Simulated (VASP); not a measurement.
# Na (I4/mmm) in VASP: single point with r2SCAN

Aim: the single point of Na with r2SCAN.

Program: VASP 6.6.1. These are calculated values, not measurements. Logs are shortened: lines on timing, memory, paths and dates and some standing lists are left out, and cuts for length are marked.

### 1 The cell of the first run

The typed cell holds 1 atom: a = 3.773 Å, b = 3.773 Å, c = 3.773 Å, α = 120.00°, β = 120.00°, γ = 90.01°.

This isn't the form of Na at room conditions, which is bcc.

### 2 Single point, r2SCAN

Contents of POSCAR:

```
Na
1.0
   -1.8865730051      1.8865730051      2.6676142292
    1.8865730051     -1.8865730051      2.6676142292
    1.8865730051      1.8865730051     -2.6676142292
Na
1
Direct
    0.0000000000      0.0000000000      0.0000000000
```

Contents of INCAR.step1:

```
PREC = Accurate
ENCUT = 520
ISMEAR = 0
SIGMA = 0.15
LREAL = F
LASPH = T
NELM = 100
NBANDS = 10
GGA = PE
ALGO = Normal
EDIFF = 1E-4
LWAVE = T
LCHARG = F
```

Contents of INCAR.step2:

```
PREC = Accurate
ENCUT = 520
EDIFF = 1E-6
ISMEAR = 0
SIGMA = 0.15
LREAL = F
LASPH = T
NELM = 100
ALGO = Normal
ISIF = 2
LWAVE = F
LCHARG = T
METAGGA = R2SCAN
LMIXTAU = T
LELF = T
LVHAR = T
NBANDS = 10
ISTART = 1
```

Contents of KPOINTS:

```
Automatic mesh
0
Gamma
  18 18 18
```

Potentials or basis: VASP PAW PBE potentials, release 64 (Na_pv).

Command:

```sh
$ cat potpaw_PBE.64/Na_pv/POTCAR > POTCAR
$ cp INCAR.step1 INCAR
$ mpirun -np 1 vasp_std > vasp.out
$ cp INCAR.step2 INCAR
$ mpirun -np 1 vasp_std > vasp.out
```

OUTCAR:

```text
PREC = Accurate
   ENCUT = 520
   EDIFF = 1E-6
   ISMEAR = 0
   LREAL = F
   LASPH = T
   NELM = 100
   ISIF = 2
   METAGGA = R2SCAN
   ISTART = 1

 ion  position               nearest neighbor table
   1  0.000  0.000  0.000-

  LATTYP: Found a body centered tetragonal cell.
 ALAT       =     3.7731460102
 C/A-ratio  =     1.4140000000

  Lattice vectors:

 A1 = (  -1.8865730051,   1.8865730051,   2.6676142292)
 A2 = (   1.8865730051,  -1.8865730051,   2.6676142292)
 A3 = (   1.8865730051,   1.8865730051,  -2.6676142292)

Analysis of symmetry for initial positions (statically):
=====================================================================
 Subroutine PRICEL returns:
 Original cell was already a primitive cell.

 Routine SETGRP: Setting up the symmetry group for a
 body centered tetragonal supercell.

 Subroutine GETGRP returns: Found 16 space group operations
 (whereof 16 operations were pure point group operations)
 out of a pool of 16 trial point group operations.

The static configuration has the point symmetry D_4h.

Analysis of symmetry for dynamics (positions and initial velocities):
=====================================================================
 Subroutine PRICEL returns:
 Original cell was already a primitive cell.

 Routine SETGRP: Setting up the symmetry group for a
 body centered tetragonal supercell.

 Subroutine GETGRP returns: Found 16 space group operations
 (whereof 16 operations were pure point group operations)
 out of a pool of 16 trial point group operations.

The dynamic configuration has the point symmetry D_4h.

 Subroutine INISYM returns: Found 16 space group operations
 (whereof 16 operations are pure point group operations),
 and found     1 'primitive' translations

----------------------------------------------------------------------------------------

                                     Primitive cell

  volume of cell :      37.9778

  direct lattice vectors                    reciprocal lattice vectors
    -1.886573005  1.886573005  2.667614229     0.000000000  0.265030825  0.187433398
     1.886573005 -1.886573005  2.667614229     0.265030825  0.000000000  0.187433398
     1.886573005  1.886573005 -2.667614229     0.265030825  0.265030825  0.000000000

  length of vectors
     3.772861127  3.772861127  3.772861127     0.324611486  0.324611486  0.374810187

  position of ions in fractional coordinates (direct lattice)
     0.000000000  0.000000000  0.000000000

  ion indices of the primitive-cell ions
   primitive index   ion index
                 1           1

----------------------------------------------------------------------------------------

 KPOINTS: Automatic mesh

Automatic generation of k-mesh.
 Grid dimensions read from file:
 generate k-points for:   18   18   18

 Generating k-lattice:

  Cartesian coordinates                     Fractional coordinates (reciprocal lattice)
     0.000000000  0.014723935  0.010412967     0.055555556  0.000000000 -0.000000000
     0.014723935  0.000000000  0.010412967     0.000000000  0.055555556 -0.000000000
     0.014723935  0.014723935  0.000000000     0.000000000  0.000000000  0.055555556

  Length of vectors
     0.018033971  0.018033971  0.020822788

  Shift w.r.t. Gamma in fractional coordinates (k-lattice)
     0.000000000  0.000000000  0.000000000

 Subroutine IBZKPT returns following result:
 ===========================================

 Found    480 irreducible k-points:

 Following reciprocal coordinates:
            Coordinates               Weight
  0.000000  0.000000  0.000000      1.000000
  0.055556 -0.000000  0.000000      8.000000
  0.111111 -0.000000  0.000000      8.000000
  0.166667 -0.000000  0.000000      8.000000
  0.222222 -0.000000  0.000000      8.000000
  0.277778 -0.000000  0.000000      8.000000
[... 16 lines left out ...]
 -0.277778  0.055556 -0.000000     16.000000
 -0.222222  0.055556 -0.000000     16.000000
 [... further k-points ...]
   k-points           NKPTS =    480   k-points in BZ     NKDIM =    480   number of bands    NBANDS=     10
   number of dos      NEDOS =    301   number of ions     NIONS =      1
   total plane-waves  NPLWV =  21952
   dimension x,y,z NGX =    28 NGY =   28 NGZ =   28
   dimension x,y,z NGXF=    56 NGYF=   56 NGZF=   56
   ions per type =               1
   NGX,Y,Z   is equivalent  to a cutoff of  12.34, 12.34, 12.34 a.u.
   NGXF,Y,Z  is equivalent  to a cutoff of  24.68, 24.68, 24.68 a.u.
 SYSTEM =  unknown system
   PREC   = accura    normal or accurate (medium, high low for compatibility)
   ISTART =      1    job   : 0-new  1-cont  2-samecut
   ICHARG =      0    charge: 1-file 2-atom 10-const
   ISPIN  =      1    spin polarized calculation?
   LNONCOLLINEAR =      F non collinear calculations
   LSORBIT =      F    spin-orbit coupling
   LASPH  =      T    aspherical Exc in radial PAW
   ENCUT  =  520.0 eV  38.22 Ry    6.18 a.u.   7.02  7.02  7.02*2*pi/ulx,y,z
   NELM   =    100;   NELMIN=  2; NELMDL=  0     # of ELM steps
   EDIFF  = 0.1E-05   stopping-criterion for ELM
   LREAL  =      F    real-space projection
[... 7 lines left out ...]
   TEBEG  =    0.0;   TEEND  =   0.0 temperature during run
   PSTRESS=    0.0 pullay stress
   NELECT =       7.0000    total number of electrons
   NUPDOWN=      -1.0000    fix difference up-down
   EMIN   =  10.00;   EMAX   =-10.00  energy-range for DOS
   EFERMI =   0.00;   METHOD = LEGACY
   ISMEAR =     0;   SIGMA  =   0.15  broadening in eV -4-tet -1-fermi 0-gaus
   EFERMI_NEDOS =   21; number of points for ismear=-14 and -15
   IALGO  =     38    algorithm
   IMIX   =      4    mixing-type and parameters
     AMIX     =   0.40;   BMIX     =  1.00
     AMIX_MAG =   1.60;   BMIX_MAG =  1.00
  volume/ion in A,a.u.               =      37.98       256.29
  Fermi-wavevector in a.u.,A,eV,Ry     =   0.931674  1.760609 11.810087  0.868017
  Thomas-Fermi vector in A             =   2.058192
   LORBIT       =      0    0 simple, 1 ext, 2 COOP (PROOUT), +10 PAW based schemes
   METAGGA = R2SCAN    functional components
   LHFCALC =     F    Hartree Fock is set to
   AEXX    =    0.0000 exact exchange contribution
   IVDW    =     0    specifies the selected vdW correction
   LEPSILON=     F    determine dielectric tensor
   LRPA    =     F    only Hartree local field effects (RPA)
 non-spin polarized calculation
 Gauss-broadening in eV      SIGMA  =   0.15
  energy-cutoff  :      520.00
  volume of cell :       37.98
 maximum number of plane-waves:      1038
   NGX = 13   NGY = 13   NGZ = 13

 number of electron       6.9999994 magnetization

 Free energy of the ion-electron system (eV)
  ---------------------------------------------------
  ext. energy  EPLUGINS =         0.00000000
  ---------------------------------------------------
  free energy    TOTEN  =        -3.55626712 eV

  energy without entropy =       -3.55088317  energy(sigma->0) =       -3.55357515

 E-fermi :   0.2995     XC(G=0):  -6.8505

 val. band max:        0.2641223290   @ k =  -0.3889  -0.3889   0.3889
 cond. band min:       0.3084965018   @ k =  -0.1111   0.4444   0.0556
 fundamental gap:      0.0443741728
 Fermi energy:         0.2994814694

 k-point     1 :       0.0000    0.0000    0.0000
  band No.  band energies     occupation
      1     -25.7490      2.00000
      2     -25.7488      2.00000
      3     -25.7487      2.00000
      4      -3.1588      2.00000
      5      11.8993      0.00000
      6      11.8995      0.00000
      7      11.8998      0.00000
      8      13.1689      0.00000
      9      13.9110      0.00000
     10      13.9114      0.00000

 k-point     2 :       0.0556   -0.0000    0.0000
  band No.  band energies     occupation
      1     -25.7498      2.00000
      2     -25.7491      2.00000
      3     -25.7489      2.00000
      4      -3.1048      2.00000
      5      10.9705      0.00000
      6      11.8057      0.00000
      7      11.8060      0.00000
      8      13.4043      0.00000
      9      14.0786      0.00000
     10      14.0789      0.00000

 k-point     3 :       0.1111   -0.0000    0.0000
  band No.  band energies     occupation
      1     -25.7526      2.00000
      2     -25.7495      2.00000
      3     -25.7493      2.00000
      4      -2.9430      2.00000
      5       9.5689      0.00000
      6      11.5960      0.00000
      7      11.5966      0.00000
      8      13.1677      0.00000
      9      14.4787      0.00000
     10      14.4789      0.00000

 k-point     4 :       0.1667   -0.0000    0.0000
  band No.  band energies     occupation
      1     -25.7570      2.00000
      2     -25.7501      2.00000
      3     -25.7499      2.00000
      4      -2.6743      2.00000
      5       8.1555      0.00000
      6      11.3697      0.00000
      7      11.3705      0.00000
      8      12.8513      0.00000
      9      14.6288      0.00000
     10      14.6312      0.00000

 k-point     5 :       0.2222   -0.0000    0.0000
  band No.  band energies     occupation
      1     -25.7623      2.00000
      2     -25.7508      2.00000
      3     -25.7506      2.00000
      4      -2.3005      2.00000
      5       6.7905      0.00000
      6      11.1763      0.00000
      7      11.1774      0.00000
      8      12.5756      0.00000
      9      14.1068      0.00000
     10      14.1101      0.00000

 k-point     6 :       0.2778   -0.0000    0.0000
  band No.  band energies     occupation
      1     -25.7680      2.00000
      2     -25.7516      2.00000
      3     -25.7514      2.00000
      4      -1.8238      2.00000
      5       5.4943      0.00000
      6      11.0342      0.00000
      7      11.0356      0.00000
      8      12.3719      0.00000
      9      13.5388      0.00000
     10      13.5420      0.00000

 k-point     7 :       0.3333   -0.0000    0.0000
  band No.  band energies     occupation
      1     -25.7733      2.00000
      2     -25.7524      2.00000
      3     -25.7522      2.00000
      4      -1.2472      2.00000
      5       4.2772      0.00000
      6      10.9468      0.00000
      7      10.9484      0.00000
      8      12.2448      0.00000
      9      13.0507      0.00000
     10      13.0537      0.00000

 k-point     8 :       0.3889    0.0000   -0.0000
  band No.  band energies     occupation
      1     -25.7777      2.00000
      2     -25.7529      2.00000
      3     -25.7528      2.00000
      4      -0.5760      2.00000
      5       3.1474      0.00000
      6      10.9075      0.00000
      7      10.9093      0.00000
      8      12.1842      0.00000
      9      12.6720      0.00000
     10      12.6749      0.00000

 k-point     9 :       0.4444   -0.0000    0.0000
  band No.  band energies     occupation
      1     -25.7805      2.00000
      2     -25.7533      2.00000
      3     -25.7531      2.00000
      4       0.1742      1.76263
      5       2.1219      0.00000
      6      10.8998      0.00000
      7      10.9017      0.00000
      8      12.1673      0.00000
      9      12.4270      0.00000
     10      12.4297      0.00000
[... 118 lines left out ...]
 k-point    19 :       0.5000    0.0556    0.0000
  band No.  band energies     occupation
      1     -25.7810      2.00000
      2     -25.7539      2.00000
      3     -25.7537      2.00000
      4       0.7041      0.00014
      5       1.5994      0.00000
      6      10.0918      0.00000
      7      10.5787      0.00000
      8      11.9211      0.00000
      9      12.7604      0.00000
     10      13.0445      0.00000

 k-point    20 :      -0.4444    0.0556   -0.0000
  band No.  band energies     occupation
      1     -25.7795      2.00000
      2     -25.7536      2.00000
      3     -25.7535      2.00000
      4      -0.0370      1.99849
      5       2.4932      0.00000
      6      10.2774      0.00000
      7      10.4355      0.00000
      8      11.8812      0.00000
      9      13.0522      0.00000
     10      13.0786      0.00000

 k-point    21 :      -0.3889    0.0556    0.0000
  band No.  band energies     occupation
      1     -25.7762      2.00000
      2     -25.7533      2.00000
      3     -25.7529      2.00000
      4      -0.7638      2.00000
      5       3.5558      0.00000
      6      10.3653      0.00000
      7      10.4707      0.00000
      8      12.0044      0.00000
      9      13.1196      0.00000
     10      13.4394      0.00000

 k-point    22 :      -0.3333    0.0556    0.0000
  band No.  band energies     occupation
      1     -25.7716      2.00000
      2     -25.7528      2.00000
      3     -25.7521      2.00000
      4      -1.4037      2.00000
      5       4.7136      0.00000
      6      10.3712      0.00000
      7      10.6612      0.00000
      8      12.2964      0.00000
      9      13.1929      0.00000
     10      13.9158      0.00000

 k-point    23 :      -0.2778    0.0556   -0.0000
  band No.  band energies     occupation
      1     -25.7662      2.00000
      2     -25.7520      2.00000
      3     -25.7512      2.00000
      4      -1.9469      2.00000
      5       5.9547      0.00000
      6      10.4537      0.00000
      7      10.8614      0.00000
      8      12.7224      0.00000
      9      13.3218      0.00000
     10      14.4733      0.00000

 k-point    24 :      -0.2222    0.0556   -0.0000
  band No.  band energies     occupation
      1     -25.7607      2.00000
      2     -25.7512      2.00000
      3     -25.7504      2.00000
      4      -2.3893      2.00000
      5       7.2691      0.00000
      6      10.6117      0.00000
      7      11.0837      0.00000
      8      13.1791      0.00000
      9      13.5359      0.00000
     10      15.0220      0.00000

 [... further k-points ...]
[... 5 lines left out ...]
  --------------------------------------------------------------------------------------
  -------------------------------------------------------------------------------------
  Total       -0.0136104     -0.0136104     -0.0114503      0.0000000      0.0000000      0.0000000
  in kB       -0.5741841     -0.5741841     -0.4830539      0.0000000      0.0000000      0.0000000
  external PRESSURE =      -0.5438073 kB  Pullay stress =       0.0000000 kB

 VOLUME and BASIS-vectors are now :
 -----------------------------------------------------------------------------
  energy-cutoff  :      520.00
  volume of cell :       37.98
      direct lattice vectors                 reciprocal lattice vectors
    -1.886573005  1.886573005  2.667614229     0.000000000  0.265030825  0.187433398
     1.886573005 -1.886573005  2.667614229     0.265030825  0.000000000  0.187433398
     1.886573005  1.886573005 -2.667614229     0.265030825  0.265030825  0.000000000

 POSITION                                       TOTAL-FORCE (eV/Angst)
 -----------------------------------------------------------------------------------
      0.00000      0.00000      0.00000        -0.000000     -0.000000      0.000000
 -----------------------------------------------------------------------------------
    total drift:                               -0.000000     -0.000000      0.000000

  FREE ENERGIE OF THE ION-ELECTRON SYSTEM (eV)
  ---------------------------------------------------
  free  energy   TOTEN  =        -3.5562671217 eV

  energy  without entropy=       -3.5508831690  energy(sigma->0) =       -3.55357515
```

It took 4.3 min on 1 thread of Intel Xeon 6975P-C (Granite Rapids), shared host; peak memory 0.26 GiB.

What came out:

| Quantity | Value |
| --- | --- |
| Free energy | -3.5563 eV |
| Pressure | -0.1 GPa |
| Band gap on the k mesh | zero (an odd number of electrons rules out a gap without spin polarisation) |

Caveat: the PAW data sets were made with another functional, which shifts forces and pressure a little.

The gap in the log of VASP goes by the Fermi energy; the results here count the filled bands.